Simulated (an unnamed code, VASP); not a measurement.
## Lu in VASP and in the unnamed code

File INCAR:

```
PREC = Accurate
ENCUT = 520
EDIFF = 1E-6
ISMEAR = -1
SIGMA = 0.1
LREAL = False
LASPH = True
NELM = 60
ALGO = Normal
ISIF = 2
LWAVE = False
LCHARG = False
GGA = RE
NBANDS = 32
```

The input KPOINTS:

```
Automatic mesh
0
Gamma
  17 17 10
```

POSCAR

```
Lu
1.0
    3.6348187246      0.0000000000      0.0000000000
   -1.8174093623      3.1478453536      0.0000000000
    0.0000000000      0.0000000000      5.6967136158
Lu
2
Direct
    0.3333333333      0.6666666667      0.2500000000
    0.6666666667      0.3333333333      0.7500000000
```

Input for the unnamed code:

```yaml
crystal:
  lattice:
    - [3.6348187246, 0.0, 0.0]
    - [-1.8174093623, 3.1478453536, 0.0]
    - [0.0, 0.0, 5.6967136158]
  atoms:
    - { symbol: Lu, position: [0.3333333333, 0.6666666667, 0.25] }
    - { symbol: Lu, position: [0.6666666667, 0.3333333333, 0.75] }
hamiltonian:
  xc: revpbe
  pseudopotentials:
    kind: paw
    paw:
      Lu: "pseudopotentials/Lu.paw"
basis:
  ecutwfc: 420
  fft_grid_basis: typed
kpoints:
  mp_grid: { grid: [17, 17, 10], shift: [0, 0, 0] }
magnetization:
  spin_polarized: false
scf:
  occupations: { method: fermi_dirac, width: 0.1 }
output:
  stress: true
```

Alike in both runs: task single point; functional revPBE; k mesh 17 × 17 × 10; occupations fermi-dirac, width 0.1 eV; no spin polarisation.

|  | VASP | unnamed code |
| --- | --- | --- |
| version | VASP 6.6.1 | unnamed code |
| potentials or method | VASP PAW PBE potentials, release 64 (Lu) | plane waves (420 eV) with PAW, scalar-relativistic |
| plane-wave cutoff (eV) | 520 | 420 |
| valence electrons in the cell | 50 | 50 |

|  | VASP | unnamed code | unnamed code less VASP |
| --- | --- | --- | --- |
| pressure (GPa) | -2.9 | -2.9 | -0.03 |
| traceless stress, the component that is largest in VASP (GPa) | 0.14 | 0.14 | +0.004 |

VASP's potentials were made for PBE, not for revPBE. The functional is the same, so the differences come from potentials, cutoffs and numerics.

Neither program's run includes spin-orbit coupling.
